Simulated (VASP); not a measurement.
Crystal: NaB4.

```
Na B
1.0
     3.89675    0.00000    0.00000
    -1.94838    3.37469    0.00000
     0.00000    0.00000    4.52695
Na B
1 4
Direct
  0.00000 0.00000 0.50000
  0.49919 0.91101 0.50000
  0.08899 0.58818 0.50000
  0.41182 0.50081 0.50000
  0.66667 0.33333 0.50000
```

The cell was generated, and may not be a known phase.

* Program: VASP 6.6.1
* Task: relaxation of cell and atoms
* Functional: PBE
* Potentials or basis: VASP PAW PBE potentials, release 64 (Na_pv, B)
* Cutoff: 500 eV
* k mesh: 5 × 5 × 4
* Occupations: gaussian, width 0.2 eV
* Spin: no spin polarisation

At the start: pressure 83.9 GPa; volume 11.91 Å³/atom.

**Question.** Where does the relaxation end?

**Answer.** Over 11 steps the energy falls by 1743.0 meV/atom and the volume is 17.44 Å³/atom (+46.5 %); space group P-6 (No. 174, to 0.1 Å) before, P-6m2 (No. 187, to 0.1 Å).

Step by step:
| step | energy change (eV) | largest force (eV/Å) | pressure (GPa) | volume (Å³) |
| --- | --- | --- | --- | --- |
| 1 | 0.0000 | 3.2883 | 83.86 | 59.53 |
| 2 | -4.2336 | 1.8119 | -17.59 | 125.29 |
| 3 | -8.4904 | 1.7134 | -3.23 | 89.38 |
| 4 | -8.5105 | 1.7100 | -1.80 | 88.03 |
| 5 | -8.5133 | 1.7088 | -0.81 | 87.15 |
| 6 | -8.6417 | 1.3738 | 1.52 | 86.83 |
| 7 | -8.6615 | 0.8009 | 0.73 | 86.92 |
| 8 | -8.7108 | 0.1577 | -0.56 | 87.69 |
| 9 | -8.7121 | 0.0853 | -0.79 | 87.83 |
| 10 | -8.7147 | 0.0882 | 0.24 | 86.99 |
| 11 | -8.7151 | 0.0449 | -0.04 | 87.22 |

Final structure:
```cif
data_structure
_symmetry_space_group_name_H-M 'P 1'
_symmetry_Int_Tables_number 1
_cell_length_a 4.7177
_cell_length_b 4.7177
_cell_length_c 4.5250
_cell_angle_alpha 90.000
_cell_angle_beta 90.000
_cell_angle_gamma 120.000
_cell_volume 87.22
loop_
_atom_site_label
_atom_site_type_symbol
_atom_site_fract_x
_atom_site_fract_y
_atom_site_fract_z
_atom_site_occupancy
Na1 Na 0.00000 0.00000 0.50000 1
B1 B 0.45011 0.90053 0.50000 1
B2 B 0.09947 0.54958 0.50000 1
B3 B 0.45042 0.54989 0.50000 1
B4 B 0.66667 0.33333 0.50000 1
```

Caveat: the k points lie up to 0.35 Å⁻¹ apart in the final cell, too coarse for converged energies and pressures of a metal; the volume moved by over 15 % at a fixed basis, so the end points are rough; an odd number of electrons without spin polarisation forces a metal; a magnetic or distorted state may lie lower; the relaxation stopped at a loose force limit of 0.08 eV/Å, so its end isn't a converged minimum.

The PBE cell relaxation behind this (5 atoms in its input) took 98 s (wall time) on one MPI rank of Intel Xeon 8481C. Launch command: `mpirun -np 1 vasp_std > vasp.out`. The host was shared, so the time is rough.
